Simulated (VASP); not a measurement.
The system is InSe.

```
CELL_PARAMETERS angstrom
2.00664 1.15854 8.34430
-2.00664 1.15854 8.34430
0.00000 -2.31707 8.34430
ATOMIC_POSITIONS crystal
In 0.00000 0.00000 0.00000
In 0.11220 0.11220 0.11220
Se 0.61550 0.61550 0.61550
Se 0.83000 0.83000 0.83000
```

- Program: VASP 6.6.1
- Task: relaxation of cell and atoms
- Functional: PBE
- Potentials or basis: VASP PAW PBE potentials, release 64 (In_d, Se)
- Cutoff: 600 eV
- k mesh: 6 × 6 × 6
- Occupations: gaussian, width 0.05 eV
- Spin: no spin polarisation

At the start: pressure 2.4 GPa; volume 29.10 Å³/atom.

Question: Where does the relaxation end?

Answer: Over 21 steps the energy falls by 19.8 meV/atom and the volume is 32.90 Å³/atom (+13.1 %); space group R3m (No. 160, to 0.1 Å) before and after.

Step by step:
```csv
step,energy change (eV),largest force (eV/Å),pressure (GPa),volume (Å³)
1,0.0000,0.1921,2.41,116.39
2,-0.0324,0.3965,-0.77,123.91
3,-0.0395,0.2539,0.08,121.57
4,-0.0455,0.1954,0.04,122.32
5,-0.0500,0.1281,-0.02,123.43
6,-0.0504,0.1801,-0.04,123.85
7,-0.0543,0.1055,-0.04,124.20
8,-0.0562,0.0438,-0.01,124.61
9,-0.0601,0.0368,0.09,124.84
10,-0.0677,0.0965,0.41,125.52
11,-0.0647,0.2197,1.18,126.79
12,-0.0693,0.1458,0.74,126.07
13,-0.0706,0.1328,0.67,126.42
14,-0.0739,0.0962,0.48,127.46
15,-0.0774,0.0294,0.15,129.55
16,-0.0777,0.0628,0.02,130.37
17,-0.0779,0.0586,0.01,130.48
18,-0.0785,0.0461,-0.01,130.82
19,-0.0790,0.0394,-0.05,131.49
20,-0.0790,0.0425,-0.05,131.62
21,-0.0791,0.0148,0.03,131.60
```

Final structure:
```
CELL_PARAMETERS angstrom
2.04641 1.18150 9.07165
-2.04641 1.18150 9.07165
0.00000 -2.36299 9.07165
ATOMIC_POSITIONS crystal
In 0.00420 0.00420 0.00420
In 0.10802 0.10802 0.10802
Se 0.62415 0.62415 0.62415
Se 0.82132 0.82132 0.82132
```

Run time: the PBE cell relaxation behind this (4 atoms in its input) took 51 min (wall time) on one MPI rank of Intel Xeon 6975P-C (Granite Rapids). Launch command: `mpirun -np 1 vasp_std > vasp.out`. The host was shared with other jobs.
